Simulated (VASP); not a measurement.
# SiO2 (P3_221) in VASP: single point with PBE

Aim: the single point of SiO2 with PBE.

Program: VASP 6.6.1. These are calculated values, not measurements. Logs are shortened: lines on timing, memory, paths and dates and some standing lists are left out, and cuts for length are marked.

## 1. The cell of the first run

The structure is trigonal, space group P3_221 (No. 154). The conventional cell has a = 4.916 Å, b = 4.916 Å, c = 5.408 Å, α = 90.00°, β = 90.00°, γ = 120.00°. Si (site symmetry 2) has 4 O at 1.61 Å within 2.1 Å. Within 2.1 Å of O (site symmetry 1) lie 2 Si at 1.61 Å.

## 2. Single point, PBE

Contents of INCAR:

```
SYSTEM = SiO2
PREC = Accurate ; ENCUT = 600
EDIFF = 1E-6 ; ISMEAR = 0
SIGMA = 0.01 ; LREAL = .False.
LASPH = .True. ; NELM = 120
ALGO = Normal ; ISIF = 2
LWAVE = .False. ; LCHARG = .True.
GGA = PE ; LELF = .True.
LVHAR = .True. ; NBANDS = 34
GGA_COMPAT = .False.
```

Contents of KPOINTS:

```
Automatic mesh
0
Gamma
  6 6 4
  0 0 0
```

Contents of POSCAR:

```
SiO2
1.0
    4.9163600000      0.0000000000      0.0000000000
   -2.4581800000      4.2576930000      0.0000000000
    0.0000000000      0.0000000000      5.4084000000
Si O
3 6
Direct
    0.4697300000      0.0000000000      0.6666666667
    0.0000000000      0.4697300000      0.3333333333
    0.5302700000      0.5302700000      0.0000000000
    0.4135400000      0.2675800000      0.7855800000
    0.7324200000      0.1459600000      0.4522470000
    0.8540400000      0.5864600000      0.1189130000
    0.2675800000      0.4135400000      0.2144200000
    0.1459600000      0.7324200000      0.5477530000
    0.5864600000      0.8540400000      0.8810870000
```

Potentials or basis: VASP PAW PBE potentials, release 64 (Si, O).

Run with:

```
$ cat potpaw_PBE.64/Si/POTCAR potpaw_PBE.64/O/POTCAR > POTCAR
$ mpirun -np 1 vasp_std > vasp.out
```

OUTCAR:

```text
SYSTEM = SiO2
   PREC = Accurate
   ENCUT = 600
   EDIFF = 1E-6
   ISMEAR = 0
   LREAL = .False.
   LASPH = .True.
   NELM = 120
   ISIF = 2
   GGA = PE

 ion  position               nearest neighbor table
   1  0.470  0.000  0.667-   4 1.61   8 1.61   5 1.61   9 1.61   3 3.06   2 3.06   3 3.06   2 3.06

   2  0.000  0.470  0.333-   7 1.61   5 1.61   8 1.61   6 1.61   3 3.06   3 3.06   1 3.06   1 3.06

   3  0.530  0.530  0.000-   6 1.61   9 1.61   7 1.61   4 1.61   2 3.06   2 3.06   1 3.06   1 3.06

   4  0.414  0.268  0.786-   1 1.61   3 1.61
   5  0.732  0.146  0.452-   2 1.61   1 1.61
   6  0.854  0.586  0.119-   3 1.61   2 1.61
   7  0.268  0.414  0.214-   2 1.61   3 1.61
   8  0.146  0.732  0.548-   1 1.61   2 1.61
   9  0.586  0.854  0.881-   3 1.61   1 1.61

  LATTYP: Found a hexagonal cell.
 ALAT       =     4.9163600000
 C/A-ratio  =     1.1000821746

  Lattice vectors:

 A1 = (   4.9163600000,   0.0000000000,   0.0000000000)
 A2 = (  -2.4581800000,   4.2576930000,   0.0000000000)
 A3 = (   0.0000000000,   0.0000000000,   5.4084000000)

Analysis of symmetry for initial positions (statically):
=====================================================================
 Subroutine PRICEL returns:
 Original cell was already a primitive cell.

 Routine SETGRP: Setting up the symmetry group for a
 hexagonal supercell.

 Subroutine GETGRP returns: Found  6 space group operations
 (whereof  2 operations were pure point group operations)
 out of a pool of 24 trial point group operations.

The static configuration has the point symmetry C_2 .
 The point group associated with its full space group is D_3 .

Analysis of symmetry for dynamics (positions and initial velocities):
=====================================================================
 Subroutine PRICEL returns:
 Original cell was already a primitive cell.

 Routine SETGRP: Setting up the symmetry group for a
 hexagonal supercell.

 Subroutine GETGRP returns: Found  6 space group operations
 (whereof  2 operations were pure point group operations)
 out of a pool of 24 trial point group operations.

The dynamic configuration has the point symmetry C_2 .
 The point group associated with its full space group is D_3 .

 Subroutine INISYM returns: Found  6 space group operations
 (whereof  2 operations are pure point group operations),
 and found     1 'primitive' translations

----------------------------------------------------------------------------------------

                                     Primitive cell

  volume of cell :     113.2105

  direct lattice vectors                    reciprocal lattice vectors
     4.916360000  0.000000000  0.000000000     0.203402517  0.117434489  0.000000000
    -2.458180000  4.257693000  0.000000000     0.000000000  0.234868977  0.000000000
     0.000000000  0.000000000  5.408400000     0.000000000  0.000000000  0.184897567

  length of vectors
     4.916360000  4.916360300  5.408400000     0.234868991  0.234868977  0.184897567

  position of ions in fractional coordinates (direct lattice)
     0.469730000  0.000000000  0.666666667
     0.000000000  0.469730000  0.333333333
     0.530270000  0.530270000  0.000000000
     0.413540000  0.267580000  0.785580000
     0.732420000  0.145960000  0.452247000
     0.854040000  0.586460000  0.118913000
     0.267580000  0.413540000  0.214420000
     0.145960000  0.732420000  0.547753000
     0.586460000  0.854040000  0.881087000

  ion indices of the primitive-cell ions
   primitive index   ion index
                 1           1
                 2           2
                 3           3
                 4           4
                 5           5
                 6           6
                 7           7
                 8           8
                 9           9

----------------------------------------------------------------------------------------

 KPOINTS: Automatic mesh

Automatic generation of k-mesh.
 Grid dimensions read from file:
 generate k-points for:    6    6    4

 Generating k-lattice:

  Cartesian coordinates                     Fractional coordinates (reciprocal lattice)
     0.033900420  0.019572415  0.000000000     0.166666667  0.000000000  0.000000000
     0.000000000  0.039144830  0.000000000     0.000000000  0.166666667  0.000000000
     0.000000000  0.000000000  0.046224392     0.000000000  0.000000000  0.250000000

  Length of vectors
     0.039144832  0.039144830  0.046224392

  Shift w.r.t. Gamma in fractional coordinates (k-lattice)
     0.000000000  0.000000000  0.000000000

 Subroutine IBZKPT returns following result:
 ===========================================

 Found     24 irreducible k-points:

 Following reciprocal coordinates:
            Coordinates               Weight
  0.000000  0.000000  0.000000      1.000000
  0.166667 -0.000000  0.000000      6.000000
  0.333333 -0.000000  0.000000      6.000000
  0.500000 -0.000000  0.000000      3.000000
  0.166667  0.166667  0.000000      6.000000
  0.333333  0.166667  0.000000     12.000000
[... 16 lines left out ...]
  0.333333  0.166667  0.500000     12.000000
  0.333333  0.333333  0.500000      2.000000
   k-points           NKPTS =     24   k-points in BZ     NKDIM =     24   number of bands    NBANDS=     34
   number of dos      NEDOS =    301   number of ions     NIONS =      9
   total plane-waves  NPLWV =  76800
   dimension x,y,z NGX =    40 NGY =   40 NGZ =   48
   dimension x,y,z NGXF=    80 NGYF=   80 NGZF=   96
   ions per type =               3   6
   NGX,Y,Z   is equivalent  to a cutoff of  13.53, 13.53, 14.75 a.u.
   NGXF,Y,Z  is equivalent  to a cutoff of  27.05, 27.05, 29.51 a.u.
 SYSTEM =  SiO2
   PREC   = accura    normal or accurate (medium, high low for compatibility)
   ISTART =      0    job   : 0-new  1-cont  2-samecut
   ICHARG =      2    charge: 1-file 2-atom 10-const
   ISPIN  =      1    spin polarized calculation?
   LNONCOLLINEAR =      F non collinear calculations
   LSORBIT =      F    spin-orbit coupling
   LASPH  =      T    aspherical Exc in radial PAW
   ENCUT  =  600.0 eV  44.10 Ry    6.64 a.u.   9.82  9.82 10.80*2*pi/ulx,y,z
   NELM   =    120;   NELMIN=  2; NELMDL= -5     # of ELM steps
   EDIFF  = 0.1E-05   stopping-criterion for ELM
   LREAL  =      F    real-space projection
   EDIFFG = 0.1E-04   stopping-criterion for IOM
   NSW    =      0    number of steps for IOM
   IBRION =     -1    ionic relax: 0-MD 1-quasi-New 2-CG
   NFREE  =      0    steps in history (QN), initial steepest desc. (CG)
   ISIF   =      2    stress and relaxation
   ISYM   =      2    0-nonsym 1-usesym 2-fastsym
   POTIM  = 0.5000    time-step for ionic-motion
   TEBEG  =    0.0;   TEEND  =   0.0 temperature during run
   PSTRESS=    0.0 pullay stress
   NELECT =      48.0000    total number of electrons
   NUPDOWN=      -1.0000    fix difference up-down
   EMIN   =  10.00;   EMAX   =-10.00  energy-range for DOS
   EFERMI =   0.00;   METHOD = LEGACY
   ISMEAR =     0;   SIGMA  =   0.01  broadening in eV -4-tet -1-fermi 0-gaus
   EFERMI_NEDOS =   21; number of points for ismear=-14 and -15
   IALGO  =     38    algorithm
   IMIX   =      4    mixing-type and parameters
     AMIX     =   0.40;   BMIX     =  1.00
     AMIX_MAG =   1.60;   BMIX_MAG =  1.00
  volume/ion in A,a.u.               =      12.58        84.89
  Fermi-wavevector in a.u.,A,eV,Ry     =   1.229871  2.324120 20.579944  1.512583
  Thomas-Fermi vector in A             =   2.364742
   LORBIT       =      0    0 simple, 1 ext, 2 COOP (PROOUT), +10 PAW based schemes
   GGA     = PE    functional components
   LHFCALC =     F    Hartree Fock is set to
   AEXX    =    0.0000 exact exchange contribution
   IVDW    =     0    specifies the selected vdW correction
   LEPSILON=     F    determine dielectric tensor
   LRPA    =     F    only Hartree local field effects (RPA)
 non-spin polarized calculation
 Gauss-broadening in eV      SIGMA  =   0.01
  energy-cutoff  :      600.00
  volume of cell :      113.21
 maximum number of plane-waves:      3799
 NGX is ok and might be reduce to    40
   NGX = 19   NGY = 19   NGZ = 21

 number of electron      48.0000007 magnetization

 Free energy of the ion-electron system (eV)
  ---------------------------------------------------
  ext. energy  EPLUGINS =         0.00000000
  ---------------------------------------------------
  free energy    TOTEN  =       -71.05830036 eV

  energy without entropy =      -71.05830036  energy(sigma->0) =      -71.05830036

 E-fermi :   1.1441     XC(G=0):  -9.2011

 val. band max:        1.0873388791   @ k =   0.3333   0.3333   0.0000
 cond. band min:       7.0795960036   @ k =   0.0000   0.0000   0.0000
 fundamental gap:      5.9922571246
 Fermi energy:         1.1440655327

 k-point     1 :       0.0000    0.0000    0.0000
  band No.  band energies     occupation
      1     -18.3544      2.00000
      2     -16.8261      2.00000
      3     -16.8261      2.00000
      4     -16.1836      2.00000
      5     -16.1501      2.00000
      6     -16.1501      2.00000
[... 26 lines left out ...]
     33      13.7708      0.00000
     34      13.7710      0.00000

 k-point     2 :       0.1667   -0.0000    0.0000
  band No.  band energies     occupation
      1     -18.2730      2.00000
      2     -16.9187      2.00000
      3     -16.8145      2.00000
      4     -16.2083      2.00000
      5     -16.1668      2.00000
      6     -16.1532      2.00000
[... 26 lines left out ...]
     33      13.5484      0.00000
     34      13.6604      0.00000
[... 775 lines left out ...]
     33      12.4693      0.00000
     34      13.0018      0.00000

 k-point    24 :       0.3333    0.3333    0.5000
  band No.  band energies     occupation
      1     -17.7691      2.00000
      2     -17.1360      2.00000
      3     -17.1360      2.00000
      4     -16.2698      2.00000
      5     -16.2042      2.00000
      6     -16.2042      2.00000
[... 26 lines left out ...]
     33      12.8316      0.00000
     34      12.8387      0.00000

------------------------ aborting loop because EDIFF is reached ----------------------------------------

  FORCE on cell =-STRESS in cart. coord.  units (eV):
  Direction    XX          YY          ZZ          XY          YZ          ZX
  --------------------------------------------------------------------------------------
  -------------------------------------------------------------------------------------
  Total        4.8123701      4.8123709      4.8033350     -0.0000000      0.0000000      0.0000000
  in kB       68.1055929     68.1056040     67.9777258     -0.0000000      0.0000000      0.0000000
  external PRESSURE =      68.0629742 kB  Pullay stress =       0.0000000 kB

 VOLUME and BASIS-vectors are now :
 -----------------------------------------------------------------------------
  energy-cutoff  :      600.00
  volume of cell :      113.21
      direct lattice vectors                 reciprocal lattice vectors
     4.916360000  0.000000000  0.000000000     0.203402517  0.117434489  0.000000000
    -2.458180000  4.257693000  0.000000000     0.000000000  0.234868977  0.000000000
     0.000000000  0.000000000  5.408400000     0.000000000  0.000000000  0.184897567

 POSITION                                       TOTAL-FORCE (eV/Angst)
 -----------------------------------------------------------------------------------
      2.30936      0.00000      3.60560         0.038553      0.000000     -0.000000
     -1.15468      1.99997      1.80280        -0.019276      0.033387      0.000000
      1.30350      2.25773      0.00000        -0.019276     -0.033387      0.000000
      1.37535      1.13927      4.24873        -0.321113      0.024567     -0.140552
      3.24204      0.62145      2.44593         0.139281     -0.290375     -0.140552
      2.75714      2.49697      0.64313         0.181832      0.265808     -0.140552
      0.29896      1.76073      1.15967         0.181832     -0.265808      0.140552
     -1.08283      3.11842      2.96247        -0.321113     -0.024567      0.140552
      0.78386      3.63624      4.76527         0.139281      0.290375      0.140552
 -----------------------------------------------------------------------------------
    total drift:                               -0.000292     -0.000535      0.000000

  FREE ENERGIE OF THE ION-ELECTRON SYSTEM (eV)
  ---------------------------------------------------
  free  energy   TOTEN  =       -71.0583003591 eV

  energy  without entropy=      -71.0583003591  energy(sigma->0) =      -71.05830036
```

It took 2.1 min on 1 thread of Intel Xeon 8481C, shared host; peak memory 0.29 GiB.

What came out:

* Free energy: -71.0583 eV
* Pressure: 6.8 GPa
* Largest force: 0.351 eV/Å
* Band gap on the k mesh: 5.99 eV (least direct gap 6.31 eV)

Forces in eV/Å, atoms in the order of the input:
```
Si   0.039  0.000  0.000
Si  -0.019  0.033  0.000
Si  -0.019 -0.033  0.000
O   -0.321  0.025 -0.141
O    0.139 -0.290 -0.141
O    0.182  0.266 -0.141
O    0.182 -0.266  0.141
O   -0.321 -0.025  0.141
O    0.139  0.290  0.141
```

Caveat: the cell stands under pressure. PBE gaps usually lie below the measured ones, often by a third to a half.
